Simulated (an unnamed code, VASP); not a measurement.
One calculation of LiBr, two programs

POSCAR

```
LiBr
1.0
    0.0000000000      2.7395485832      2.7395485832
    2.7395485832      0.0000000000      2.7395485832
    2.7395485832      2.7395485832      0.0000000000
Li Br
1 1
Direct
    0.0000000000      0.0000000000      0.0000000000
    0.5000000000      0.5000000000      0.5000000000
```

Contents of INCAR.step1:

```
SYSTEM = LiBr
PREC = Accurate
ENCUT = 650
EDIFF = 1E-5
ISMEAR = 0
SIGMA = 0.01
LREAL = .FALSE.
LASPH = .TRUE.
NELM = 120
ALGO = Normal
ISIF = 2
LWAVE = .TRUE.
LCHARG = .FALSE.
GGA = PE
NBANDS = 12
GGA_COMPAT = .FALSE.
```

The input INCAR.step2:

```
SYSTEM = LiBr
PREC = Accurate
ENCUT = 650
EDIFF = 1E-6
ISMEAR = 0
SIGMA = 0.01
LREAL = .FALSE.
LASPH = .TRUE.
NELM = 120
ALGO = Normal
ISIF = 2
LWAVE = .FALSE.
LCHARG = .FALSE.
GGA = PE
LHFCALC = .TRUE.
AEXX = 0.4
HFSCREEN = 0.5
PRECFOCK = Normal
ISTART = 1
NBANDS = 12
GGA_COMPAT = .FALSE.
```

The input KPOINTS:

```
Automatic mesh
0
G
  4 4 4
  0 0 0
```

Input for the unnamed code:

```yaml
crystal:
  lattice:
    - [0.0, 2.7395485832, 2.7395485832]
    - [2.7395485832, 0.0, 2.7395485832]
    - [2.7395485832, 2.7395485832, 0.0]
  atoms:
    - { symbol: Li, position: [0.0, 0.0, 0.0] }
    - { symbol: Br, position: [0.5, 0.5, 0.5] }
kpoints:
  mp_grid: { grid: [4, 4, 4] }
hamiltonian:
  xc: { exchange: pbe, correlation: pbe, exx: { coeff: 0.4, omega: 0.5 } }
scf:
  occupations: { method: fixed }
  n_extra_bands: 4
output:
  forces: true
  stress: true
  eigenvalues: true
```

Alike in both runs: task single point; functional PBE-based screened hybrid with 40 % exact exchange with a share of 0.4 of exact exchange and HFSCREEN = 0.5; k mesh 4 × 4 × 4; no spin polarisation.

|  | VASP | unnamed code |
| --- | --- | --- |
| version | VASP 6.6.1 | unnamed code |
| potentials or method | VASP PAW PBE potentials, release 64 (Li_sv, Br) | plane waves |
| plane-wave cutoff (eV) | 650 | 420 |
| occupations | gaussian, width 0.01 eV | fixed |
| valence electrons in the cell | 10 | 10 |

```csv
,VASP,unnamed code,unnamed code less VASP
gap on the k mesh at the Fermi level (eV),6.03,6.05,+0.018
pressure (GPa),-0.2,0.0,+0.15
```

VASP's potentials were made for PBE, not for PBE-based screened hybrid with 40 % exact exchange. The unnamed code's warnings: stress exchange threshold loose, stress scf threshold loose.

The k mesh is coarse, so the values compare programs but aren't converged.

Cost of the runs:

- unnamed code: 4.8 s of wall time on 4 threads of an Arm Neoverse N1, started by `dft run input.yaml --threads 4 --pin off --max-ram 3686MiB --backend cpu --events-out ev --progress --plain --runs-dir out`.

Each run was timed once on a host shared with other jobs, which can slow it. A time includes anything else that the run computed. The unnamed code was a development build. These times show the scale of the cost.
